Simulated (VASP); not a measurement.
Input of a VASP 6.6.1 run:

Contents of INCAR:

```
PREC     = Accurate       # precision mode
ENCUT    = 520            # plane-wave cutoff, eV
EDIFF    = 1E-6           # SCF threshold, eV
ISMEAR   = -1             # smearing method
SIGMA    = 0.1            # smearing width, eV
LREAL    = False          # projectors in reciprocal space
LASPH    = True           # aspherical terms in the spheres
NELM     = 60             # most SCF steps
ALGO     = Normal         # electronic algorithm
ISIF     = 2              # what is computed and relaxed
LWAVE    = False          # write WAVECAR
LCHARG   = False          # write CHGCAR
GGA      = RP             # functional
NBANDS   = 32             # bands
```

KPOINTS

```
Automatic mesh
0
Gamma
  19 19 5
```

POSCAR

```
Cr
1.0
    2.4144355165      0.0000000000      0.0000000000
   -1.2072177582      2.0909624931      0.0000000000
    0.0000000000      0.0000000000      8.4848402749
Cr
4
Direct
    1.0000000000      1.0000000000      1.0000000000
    0.0000000000      0.0000000000      0.5000000000
    0.3333333333      0.6666666667      0.2500000000
    0.6666666667      0.3333333333      0.7500000000
```

Potentials or basis: VASP PAW PBE potentials, release 64 (Cr_pv).

Command:

```bash
$ cat potpaw_PBE.64/Cr_pv/POTCAR > POTCAR
$ mpirun -np 1 vasp_std > vasp.out
```

Q: Predict the band gap on the k mesh.

A: Zero (band 24 reaches 13.06 eV, above the bottom of band 25 at 11.61 eV).

Q: Predict the pressure.

A: 36.6 GPa.

Stress tensor (GPa, compression positive):
```
37.60  0.00  0.00
 0.00 37.60  0.00
 0.00  0.00 34.54
```

Caveat: the PAW data sets were made with another functional, which shifts forces and pressure a little; the run has no spin polarisation. Spin polarisation is off, so any magnetic state and its effect on volume and gap are missing.

Time and hardware: the RPBE single point behind this (4 atoms in its input) took 62 s of wall time on one MPI rank of AMD EPYC 9R45 (Zen 5). The host was shared with other jobs.
